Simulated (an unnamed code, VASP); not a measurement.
Two plane-wave programs on MgZn2TeS2

```
Mg Zn Te S
1.0
     4.35671    0.00000    0.00000
     0.00000    4.35671    0.00000
     0.00000    0.00000    7.27126
Mg Zn Te S
1 2 1 2
Direct
  0.00000 0.00000 0.00000
  0.50000 0.00000 0.82913
  0.00000 0.50000 0.17087
  0.50000 0.50000 0.00000
  0.50000 0.00000 0.31821
  0.00000 0.50000 0.68179
```

Change from the starting cell: species swapped into the Nd2FeSi2Ru type (P-4m2, No. 115).

Alike in both runs: task relaxation of cell and atoms; functional PBE; k mesh 4 × 4 × 4; occupations gaussian, width 0.1 eV; no spin polarisation.

|  | VASP | unnamed code |
| --- | --- | --- |
| version | VASP 6.6.1 | unnamed code |
| potentials or method | VASP PAW PBE potentials, release 64 (Mg, Zn, Te, S) | scalar-relativistic, plane waves, PAW |
| plane-wave cutoff (eV) | 600 | 420 |
| valence electrons in the cell | 44 | 62 |

```csv
,VASP,unnamed code,unnamed code less VASP
"gap on the k mesh at the Fermi level, each at its own relaxed structure (eV)",0.14,0.14,+0.002
relaxed volume (Å³/atom),25.31,25.06,-0.254
relaxed length of the cell vector where the two differ most in proportion (Å),10.590,10.471,-0.1194
```

VASP's potentials hold 44 valence electrons a cell and the unnamed code's 62, so a difference there can come from the potentials and not from the codes.

Spin-orbit coupling is off throughout.

Time and hardware:

- unnamed code: 223 s of wall time on 1 thread of an Arm Neoverse V2, started by `dft run input.yaml --threads 1 --pin off --max-ram 2560MiB --backend cpu --events-out ev --progress --plain --runs-dir out`.

Each time is that of a single run on a host shared with other jobs, which can slow it. The unnamed code's time covers its whole relaxation, of 24 steps. The unnamed code was a development build. These times show the scale of the cost.
